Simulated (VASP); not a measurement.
Here is a VASP 6.6.1 calculation.

The input INCAR:

```
PREC = Accurate
ENCUT = 520
EDIFF = 1E-6
ISMEAR = 1
SIGMA = 0.15
LREAL = F
LASPH = T
NELM = 120
ALGO = Normal
ISIF = 2
LWAVE = F
LCHARG = F
GGA = PE
NBANDS = 25
GGA_COMPAT = F
```

File KPOINTS:

```
Automatic mesh
0
Gamma
  4 4 2
```

The input POSCAR:

```
Mg4SiPt2
1.0
    2.2194560000      3.7008490000      0.0624020000
   -2.0955460000      3.6293090000     -0.0151330000
    0.1556910000      0.0547990000      8.4892000000
Mg Pt Si
4 2 1
Direct
    0.3294137042      0.3681726592      0.6018043494
    0.7009670191      0.6599625768      0.0918773818
    0.3683042760      0.3395422165      0.9252699158
    0.6872870540      0.6569050816      0.4135270529
    0.3518655763      0.3103149424      0.2487238939
    0.6470888525      0.6694343393      0.7677657390
    0.0007734229      0.0036853011      0.7549514096
```

Potentials or basis: VASP PAW PBE potentials, release 64 (Mg, Pt, Si).

Launch:

```console
$ cat potpaw_PBE.64/Mg/POTCAR potpaw_PBE.64/Pt/POTCAR potpaw_PBE.64/Si/POTCAR > POTCAR
$ mpirun -np 1 vasp_std > vasp.out
```

(1) Predict the band gap on the k mesh.

(2) Estimate the pressure.

(3) Estimate the largest force.

Answers

(1) zero (bands 16 and 17 overlap by 2.08 eV).

(2) 0.9 GPa.

(3) 1.350 eV/Å.

Caveat: the k points lie up to 0.43 Å⁻¹ apart, too coarse for converged energies and pressures of a metal; spin-orbit coupling is left out, which moves the levels of the heavy elements; forces of over 1 eV/Å act on the atoms, so gaps and moduli don't describe the material at rest.

The PBE single point behind this (7 atoms in its input) took 71 s (wall time) on one MPI rank of Intel Xeon 8481C. The host was shared, so the time is rough.
